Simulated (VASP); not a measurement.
# Nb3B5 (P-62m) in VASP: a series of runs

Runs on Nb3B5. Level: PBE. Tasks: single point.

Program: VASP 6.6.1. These are calculated values, not measurements. Logs are shortened: lines on timing, memory, paths and dates and some standing lists are left out, and cuts for length are marked.

**1. The cell of the first run**

Symmetry: P-62m, No. 189, hexagonal system. The conventional cell has a = 5.422 Å, b = 5.422 Å, c = 3.203 Å, α = 90.00°, β = 90.00°, γ = 120.00°. Within 3.3 Å of Nb (site symmetry m2m) lie 10 B at 2.40 to 2.43 Å and 8 Nb at 3.04 to 3.20 Å. Within 2.5 Å of B (site symmetry -6) lie 3 B at 1.77 Å and 6 Nb at 2.43 Å. B (site symmetry m2m) has 2 B at 1.77 Å and 6 Nb at 2.40 to 2.42 Å within 2.5 Å.

The cell was generated, and may not be a known phase.

**2. Single point, PBE**

Input file INCAR:

```
SYSTEM = Nb3B5
PREC     = Accurate       ! precision mode
ENCUT    = 500            ! plane-wave cutoff, eV
EDIFF    = 1E-6           ! SCF threshold, eV
ISMEAR   = 0              ! smearing method
SIGMA    = 0.2            ! smearing width, eV
LREAL    = .False.        ! projectors in reciprocal space
LASPH    = .True.         ! aspherical terms in the spheres
NELM     = 120            ! most SCF steps
ALGO     = Normal         ! electronic algorithm
ISIF     = 2              ! what is computed and relaxed
LWAVE    = .False.        ! write WAVECAR
LCHARG   = .False.        ! write CHGCAR
GGA      = PE             ! functional
NBANDS   = 37             ! bands
GGA_COMPAT= .False.
```

Input file KPOINTS:

```
Automatic mesh
0
Gamma
  3 3 5
  0 0 0
```

Input file POSCAR:

```
Nb3B5
1.0
    5.4219231600      0.0000000000      0.0000000000
   -2.7109615800      4.6955231939      0.0000000000
    0.0000000000      0.0000000000      3.2028919069
Nb B
3 5
Direct
    0.0000000000      0.6759729109      0.0000000000
    0.3240270891      0.3240270891      0.0000000000
    0.6759729109      0.0000000000      0.0000000000
    0.6666666667      0.3333333333      0.5000000000
    0.3333333333      0.6666666667      0.5000000000
    0.0000000000      0.3464321271      0.5000000000
    0.3464321271      0.0000000000      0.5000000000
    0.6535678729      0.6535678729      0.5000000000
```

Potentials or basis: VASP PAW PBE potentials, release 64 (Nb_sv, B).

Started as:

```
$ cat potpaw_PBE.64/Nb_sv/POTCAR potpaw_PBE.64/B/POTCAR > POTCAR
$ mpirun -np 1 vasp_std > vasp.out
```

OUTCAR:

```text
SYSTEM = Nb3B5
   PREC = Accurate
   ENCUT = 500
   EDIFF = 1E-6
   ISMEAR = 0
   LREAL = .False.
   LASPH = .True.
   NELM = 120
   ISIF = 2
   GGA = PE

 ion  position               nearest neighbor table
   1  0.000  0.676  0.000-   6 2.40   6 2.40   7 2.42   7 2.42   8 2.42   8 2.42   5 2.43   5 2.43
                             4 2.43   4 2.43   2 3.04   3 3.04
   2  0.324  0.324  0.000-   8 2.40   8 2.40   7 2.42   7 2.42   6 2.42   6 2.42   5 2.43   5 2.43
                             4 2.43   4 2.43   1 3.04   3 3.04
   3  0.676  0.000  0.000-   7 2.40   7 2.40   8 2.42   6 2.42   6 2.42   8 2.42   4 2.43   4 2.43
                             5 2.43   5 2.43   2 3.04   1 3.04
   4  0.667  0.333  0.500-   6 1.77   7 1.77   8 1.77   3 2.43   3 2.43   1 2.43   1 2.43   2 2.43
                             2 2.43
   5  0.333  0.667  0.500-   7 1.77   6 1.77   8 1.77   1 2.43   1 2.43   3 2.43   3 2.43   2 2.43
                             2 2.43
   6  0.000  0.346  0.500-   4 1.77   5 1.77   1 2.40   1 2.40   3 2.42   3 2.42   2 2.42   2 2.42

   7  0.346  0.000  0.500-   5 1.77   4 1.77   3 2.40   3 2.40   1 2.42   1 2.42   2 2.42   2 2.42

   8  0.654  0.654  0.500-   4 1.77   5 1.77   2 2.40   2 2.40   3 2.42   3 2.42   1 2.42   1 2.42

  LATTYP: Found a hexagonal cell.
 ALAT       =     5.4219231600
 C/A-ratio  =     0.5907298596

  Lattice vectors:

 A1 = (   5.4219231600,   0.0000000000,   0.0000000000)
 A2 = (  -2.7109615800,   4.6955231939,   0.0000000000)
 A3 = (   0.0000000000,   0.0000000000,   3.2028919069)

Analysis of symmetry for initial positions (statically):
=====================================================================
 Subroutine PRICEL returns:
 Original cell was already a primitive cell.

 Routine SETGRP: Setting up the symmetry group for a
 hexagonal supercell.

 Subroutine GETGRP returns: Found 12 space group operations
 (whereof 12 operations were pure point group operations)
 out of a pool of 24 trial point group operations.

The static configuration has the point symmetry D_3h.

Analysis of symmetry for dynamics (positions and initial velocities):
=====================================================================
 Subroutine PRICEL returns:
 Original cell was already a primitive cell.

 Routine SETGRP: Setting up the symmetry group for a
 hexagonal supercell.

 Subroutine GETGRP returns: Found 12 space group operations
 (whereof 12 operations were pure point group operations)
 out of a pool of 24 trial point group operations.

The dynamic configuration has the point symmetry D_3h.

 Subroutine INISYM returns: Found 12 space group operations
 (whereof 12 operations are pure point group operations),
 and found     1 'primitive' translations

----------------------------------------------------------------------------------------

                                     Primitive cell

  volume of cell :      81.5417

  direct lattice vectors                    reciprocal lattice vectors
     5.421923160  0.000000000  0.000000000     0.184436402  0.106484406  0.000000000
    -2.710961580  4.695523194  0.000000000     0.000000000  0.212968813  0.000000000
     0.000000000  0.000000000  3.202891907     0.000000000  0.000000000  0.312217842

  length of vectors
     5.421923160  5.421923160  3.202891907     0.212968813  0.212968813  0.312217842

  position of ions in fractional coordinates (direct lattice)
     1.000000000  0.675972911  0.000000000
     0.324027089  0.324027089  0.000000000
     0.675972911  0.000000000  0.000000000
     0.666666667  0.333333333  0.500000000
     0.333333333  0.666666667  0.500000000
     1.000000000  0.346432127  0.500000000
     0.346432127  0.000000000  0.500000000
     0.653567873  0.653567873  0.500000000

  ion indices of the primitive-cell ions
   primitive index   ion index
                 1           1
                 2           2
                 3           3
                 4           4
                 5           5
                 6           6
                 7           7
                 8           8

----------------------------------------------------------------------------------------

 KPOINTS: Automatic mesh

Automatic generation of k-mesh.
 Grid dimensions read from file:
 generate k-points for:    3    3    5

 Generating k-lattice:

  Cartesian coordinates                     Fractional coordinates (reciprocal lattice)
     0.061478801  0.035494802  0.000000000     0.333333333 -0.000000000  0.000000000
     0.000000000  0.070989604  0.000000000     0.000000000  0.333333333  0.000000000
     0.000000000  0.000000000  0.062443568     0.000000000  0.000000000  0.200000000

  Length of vectors
     0.070989604  0.070989604  0.062443568

  Shift w.r.t. Gamma in fractional coordinates (k-lattice)
     0.000000000  0.000000000  0.000000000

 Subroutine IBZKPT returns following result:
 ===========================================

 Found      9 irreducible k-points:

 Following reciprocal coordinates:
            Coordinates               Weight
  0.000000  0.000000  0.000000      1.000000
  0.333333 -0.000000  0.000000      6.000000
  0.333333  0.333333  0.000000      2.000000
  0.000000  0.000000  0.200000      2.000000
  0.333333 -0.000000  0.200000     12.000000
  0.333333  0.333333  0.200000      4.000000
  0.000000  0.000000  0.400000      2.000000
  0.333333 -0.000000  0.400000     12.000000
  0.333333  0.333333  0.400000      4.000000
   k-points           NKPTS =      9   k-points in BZ     NKDIM =      9   number of bands    NBANDS=     37
   number of dos      NEDOS =    301   number of ions     NIONS =      8
   total plane-waves  NPLWV =  38400
   dimension x,y,z NGX =    40 NGY =   40 NGZ =   24
   dimension x,y,z NGXF=    80 NGYF=   80 NGZF=   48
   ions per type =               3   5
   NGX,Y,Z   is equivalent  to a cutoff of  12.26, 12.26, 12.46 a.u.
   NGXF,Y,Z  is equivalent  to a cutoff of  24.53, 24.53, 24.91 a.u.
 SYSTEM =  Nb3B5
   PREC   = accura    normal or accurate (medium, high low for compatibility)
   ISTART =      0    job   : 0-new  1-cont  2-samecut
   ICHARG =      2    charge: 1-file 2-atom 10-const
   ISPIN  =      1    spin polarized calculation?
   LNONCOLLINEAR =      F non collinear calculations
   LSORBIT =      F    spin-orbit coupling
   LASPH  =      T    aspherical Exc in radial PAW
   ENCUT  =  500.0 eV  36.75 Ry    6.06 a.u.   9.89  9.89  5.84*2*pi/ulx,y,z
   NELM   =    120;   NELMIN=  2; NELMDL= -5     # of ELM steps
   EDIFF  = 0.1E-05   stopping-criterion for ELM
   LREAL  =      F    real-space projection
   EDIFFG = 0.1E-04   stopping-criterion for IOM
   NSW    =      0    number of steps for IOM
   IBRION =     -1    ionic relax: 0-MD 1-quasi-New 2-CG
   NFREE  =      0    steps in history (QN), initial steepest desc. (CG)
   ISIF   =      2    stress and relaxation
   ISYM   =      2    0-nonsym 1-usesym 2-fastsym
   POTIM  = 0.5000    time-step for ionic-motion
   TEBEG  =    0.0;   TEEND  =   0.0 temperature during run
   PSTRESS=    0.0 pullay stress
   NELECT =      54.0000    total number of electrons
   NUPDOWN=      -1.0000    fix difference up-down
   EMIN   =  10.00;   EMAX   =-10.00  energy-range for DOS
   EFERMI =   0.00;   METHOD = LEGACY
   ISMEAR =     0;   SIGMA  =   0.20  broadening in eV -4-tet -1-fermi 0-gaus
   EFERMI_NEDOS =   21; number of points for ismear=-14 and -15
   IALGO  =     38    algorithm
   IMIX   =      4    mixing-type and parameters
     AMIX     =   0.40;   BMIX     =  1.00
     AMIX_MAG =   1.60;   BMIX_MAG =  1.00
  volume/ion in A,a.u.               =      10.19        68.78
  Fermi-wavevector in a.u.,A,eV,Ry     =   1.426964  2.696570 27.704522  2.036225
  Thomas-Fermi vector in A             =   2.547184
   LORBIT       =      0    0 simple, 1 ext, 2 COOP (PROOUT), +10 PAW based schemes
   GGA     = PE    functional components
   LHFCALC =     F    Hartree Fock is set to
   AEXX    =    0.0000 exact exchange contribution
   IVDW    =     0    specifies the selected vdW correction
   LEPSILON=     F    determine dielectric tensor
   LRPA    =     F    only Hartree local field effects (RPA)
 non-spin polarized calculation
 Gauss-broadening in eV      SIGMA  =   0.20
  energy-cutoff  :      500.00
  volume of cell :       81.54
 maximum number of plane-waves:      2097
 NGX is ok and might be reduce to    40
   NGX = 19   NGY = 19   NGZ = 11

 number of electron      54.0000007 magnetization

 Free energy of the ion-electron system (eV)
  ---------------------------------------------------
  ext. energy  EPLUGINS =         0.00000000
  ---------------------------------------------------
  free energy    TOTEN  =       -69.84587098 eV

  energy without entropy =      -69.77348083  energy(sigma->0) =      -69.80967590

 E-fermi :  10.7982     XC(G=0): -12.7800

 val. band max:       10.6477047179   @ k =   0.3333  -0.0000   0.4000
 cond. band min:      10.8355025512   @ k =   0.0000   0.0000   0.4000
 fundamental gap:      0.1877978334
 Fermi energy:        10.7981598663

 k-point     1 :       0.0000    0.0000    0.0000
  band No.  band energies     occupation
      1     -44.1003      2.00000
      2     -44.0111      2.00000
      3     -44.0111      2.00000
      4     -20.3686      2.00000
      5     -20.3541      2.00000
      6     -20.3541      2.00000
[... 29 lines left out ...]
     36      15.9878      0.00000
     37      15.9885      0.00000

 k-point     2 :       0.3333   -0.0000    0.0000
  band No.  band energies     occupation
      1     -44.0755      2.00000
      2     -44.0289      2.00000
      3     -44.0185      2.00000
      4     -20.5199      2.00000
      5     -20.3832      2.00000
      6     -20.1354      2.00000
[... 29 lines left out ...]
     36      15.2729      0.00000
     37      15.5033      0.00000
[... 238 lines left out ...]
     36      15.3950      0.00000
     37      16.4609      0.00000

 k-point     9 :       0.3333    0.3333    0.4000
  band No.  band energies     occupation
      1     -44.0214      2.00000
      2     -44.0089      2.00000
      3     -44.0089      2.00000
      4     -20.3973      2.00000
      5     -20.3973      2.00000
      6     -20.3972      2.00000
[... 29 lines left out ...]
     36      15.7227      0.00000
     37      16.1458      0.00000

------------------------ aborting loop because EDIFF is reached ----------------------------------------

  FORCE on cell =-STRESS in cart. coord.  units (eV):
  Direction    XX          YY          ZZ          XY          YZ          ZX
  --------------------------------------------------------------------------------------
  -------------------------------------------------------------------------------------
  Total       -0.2059465     -0.2059465     -0.4756114      0.0000000      0.0000000      0.0000000
  in kB       -4.0465540     -4.0465540     -9.3450833      0.0000000      0.0000000      0.0000000
  external PRESSURE =      -5.8127304 kB  Pullay stress =       0.0000000 kB

 VOLUME and BASIS-vectors are now :
 -----------------------------------------------------------------------------
  energy-cutoff  :      500.00
  volume of cell :       81.54
      direct lattice vectors                 reciprocal lattice vectors
     5.421923160  0.000000000  0.000000000     0.184436402  0.106484406  0.000000000
    -2.710961580  4.695523194  0.000000000     0.000000000  0.212968813  0.000000000
     0.000000000  0.000000000  3.202891907     0.000000000  0.000000000  0.312217842

 POSITION                                       TOTAL-FORCE (eV/Angst)
 -----------------------------------------------------------------------------------
     -1.83254      3.17405      0.00000         0.004092     -0.007087      0.000000
      0.87842      1.52148      0.00000         0.004092      0.007087     -0.000000
      3.66507      0.00000      0.00000        -0.008183      0.000000     -0.000000
      2.71096      1.56517      1.60145         0.000000      0.000000      0.000000
     -0.00000      3.13035      1.60145         0.000000      0.000000      0.000000
     -0.93916      1.62668      1.60145         0.002567     -0.004446      0.000000
      1.87833      0.00000      1.60145        -0.005134      0.000000     -0.000000
      1.77180      3.06884      1.60145         0.002567      0.004446     -0.000000
 -----------------------------------------------------------------------------------
    total drift:                               -0.000000     -0.000000     -0.000000

  FREE ENERGIE OF THE ION-ELECTRON SYSTEM (eV)
  ---------------------------------------------------
  free  energy   TOTEN  =       -69.8458709781 eV

  energy  without entropy=      -69.7734808264  energy(sigma->0) =      -69.80967590
```

It took 46 s on 1 thread of Intel Xeon 8481C, shared host; peak memory 0.18 GiB.

Results:

```
Free energy            : -69.8459 eV
Pressure               : -0.6 GPa
Largest force          : 0.008 eV/Å
Band gap on the k mesh : zero (bands 27 and 28 overlap by 1.23 eV)
```

Forces in eV/Å, atoms in the order of the input:
```
Nb   0.004 -0.007  0.000
Nb   0.004  0.007  0.000
Nb  -0.008  0.000  0.000
B    0.000  0.000  0.000
B    0.000  0.000  0.000
B    0.003 -0.004  0.000
B   -0.005  0.000  0.000
B    0.003  0.004  0.000
```

Caveat: the k points lie up to 0.45 Å⁻¹ apart, too coarse for converged energies and pressures of a metal.

**3. Single point, PBE (atoms taken out)**

Input file INCAR:

```
PREC = Accurate ; ENCUT = 500
EDIFF = 1E-6 ; ISMEAR = 0
SIGMA = 0.2 ; LREAL = False
LASPH = True ; NELM = 120
ALGO = Normal ; ISIF = 2
LWAVE = False ; LCHARG = False
GGA = PE ; NBANDS = 37
GGA_COMPAT = False
```

Input file KPOINTS:

```
Automatic mesh
0
Gamma
  4 4 5
```

Input file POSCAR:

```
Nb3B5
1.0
    5.4062186271      0.0000000000      0.0000000000
   -2.7031093135      4.6819226694      0.0000000000
    0.0000000000      0.0000000000      3.2192529382
Nb B
3 5
Direct
    0.6739140882      0.6739140882      0.5000000000
    0.3260859118      0.0000000000      0.5000000000
    0.0000000000      0.3260859118      0.5000000000
    0.0000000000      0.6560454640      0.0000000000
    0.3333333333      0.6666666667      0.0000000000
    0.3439545360      0.3439545360      0.0000000000
    0.6666666667      0.3333333333      0.0000000000
    0.6560454640      0.0000000000      0.0000000000
```

Potentials or basis: VASP PAW PBE potentials, release 64 (Nb_sv, B).

Started as:

```
$ cat potpaw_PBE.64/Nb_sv/POTCAR potpaw_PBE.64/B/POTCAR > POTCAR
$ mpirun -np 1 vasp_std > vasp.out
```

Wall time 58 s (1 thread of AMD EPYC (Zen 3), shared host); peak memory 0.16 GiB.

The run converged. Its results:

| Property | Result |
| --- | --- |
| Free energy | -69.9368 eV |
| Pressure | -0.7 GPa |
| Largest force | 0.051 eV/Å |
| Band gap on the k mesh | zero (bands 27 and 28 overlap by 1.75 eV) |

Forces on the atoms (eV/Å):
```
Nb  -0.003 -0.005  0.000
Nb   0.006  0.000  0.000
Nb  -0.003  0.005  0.000
B    0.025 -0.044  0.000
B    0.000  0.000  0.000
B    0.025  0.044  0.000
B    0.000  0.000  0.000
B   -0.051  0.000  0.000
```

Stress tensor (GPa, compression positive):
```
-0.75  0.00  0.00
 0.00 -0.75  0.00
 0.00  0.00 -0.67
```

Levels at points of the mesh, in eV from the Fermi level:
| k point | band 25 | band 26 | band 27 | band 28 | band 29 | band 30 |
| --- | --- | --- | --- | --- | --- | --- |
| (0.00, 0.00, 0.00) | -2.24 | -2.24 | 1.26 | 1.30 | 1.33 | 1.33 |
| (0.50, 0.00, 0.00) | -1.56 | -1.22 | -0.75 | 1.02 | 1.44 | 1.66 |

Caveat: the k points lie up to 0.39 Å⁻¹ apart, too coarse for converged energies and pressures of a metal; the cell differs from its parent crystal (atoms taken out).

The gap in the log of VASP goes by the Fermi energy; the results here count the filled bands.